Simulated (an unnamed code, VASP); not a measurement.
**One calculation of NaCl, two programs**

```xyz
2
Lattice="-0.1818 3.0289 3.0289 3.0289 -0.1818 3.0289 3.0289 3.0289 -0.1818" Properties=species:S:1:pos:R:3 pbc="T T T"
Na   -0.0420   -0.0420   -0.0420
Cl    1.5111    1.5111    1.5111
```

Change from the starting cell: epitaxial_111 strain +4.0%.

Alike in both runs: task single point; functional HSE06; k mesh 6 × 6 × 6; no spin polarisation.

|  | VASP | unnamed code |
| --- | --- | --- |
| version | VASP 6.6.1 | unnamed code |
| potentials or method | VASP PAW PBE potentials, release 64 (Na_pv, Cl) | plane waves, PAW |
| plane-wave cutoff (eV) | 400 | 420 |
| occupations | gaussian, width 0.01 eV | fixed |
| valence electrons in the cell | 14 | 16 |

VASP gave:

| Item | Value |
| --- | --- |
| gap on the k mesh at the Fermi level (eV) | 5.99 |
| pressure (GPa) | -0.4 |
| traceless stress, the component that is largest in VASP (GPa) | 0.31 |

Question: Which values does the unnamed code return?

Answer: gap on the k mesh at the Fermi level (eV): 6.00; pressure (GPa): -0.3; traceless stress, the component that is largest in VASP (GPa): 0.31.

VASP's potentials hold 14 valence electrons a cell and the unnamed code's 16, so a difference there can come from the potentials and not from the codes. The unnamed code's warnings: stress exchange threshold loose, stress scf threshold loose.
